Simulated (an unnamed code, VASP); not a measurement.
**Te2Mo in VASP and in the unnamed code**

```
Mo Te
1.0
     3.56136    0.00000    0.00000
    -1.78068    3.08423    0.00000
     0.00000    0.00000   31.53418
Mo Te
1 2
Direct
  0.33333 0.66667 0.28540
  0.66667 0.33333 0.34214
  0.66667 0.33333 0.22867
```

Alike in both runs: task single point; functional PBE-based global hybrid with a share of 0.15 of exact exchange; k mesh 6 × 6 × 1; no spin polarisation.

|  | VASP | unnamed code |
| --- | --- | --- |
| version | VASP 6.6.1 | unnamed code |
| potentials or method | VASP PAW PBE potentials, release 64 (Mo_sv, Te) | plane waves |
| plane-wave cutoff (eV) | 520 | 420 |
| occupations | gaussian, width 0.01 eV | fixed |
| valence electrons in the cell | 26 | 46 |

The unnamed code gave:

| Quantity | Value |
| --- | --- |
| gap on the k mesh at the Fermi level (eV) | 1.68 |
| rms of the force components (eV/Å) | 0.037 |

**Question.** Estimate VASP's values.

**Answer.** gap on the k mesh at the Fermi level (eV): 1.69; rms of the force components (eV/Å): 0.038.

VASP's potentials were made for PBE, not for PBE-based global hybrid. Atom by atom the forces differ by 0.002 eV/Å (rms over components). VASP's potentials hold 26 valence electrons a cell and the unnamed code's 46, so a difference there can come from the potentials and not from the codes. The unnamed code's warnings: stress exchange threshold loose, stress scf threshold loose.

Spin-orbit coupling is off throughout.

How long it took:

|  | VASP | unnamed code |
| --- | --- | --- |
| wall time | not given | 122 s |
| run on | 1 core | 4 threads |
| processor | Intel Xeon Platinum 8175M (Skylake/Cascade Lake) | Arm Neoverse N1 |
| launch command | `mpirun -np 1 vasp_std > vasp.out` | `dft run input.yaml --threads 4 --pin off --max-ram 4608MiB --backend cpu --events-out ev --progress --plain --runs-dir out` |

Each time is that of a single run on a shared host, so it is rough. A time includes anything else that the run computed. The unnamed code was a development build.
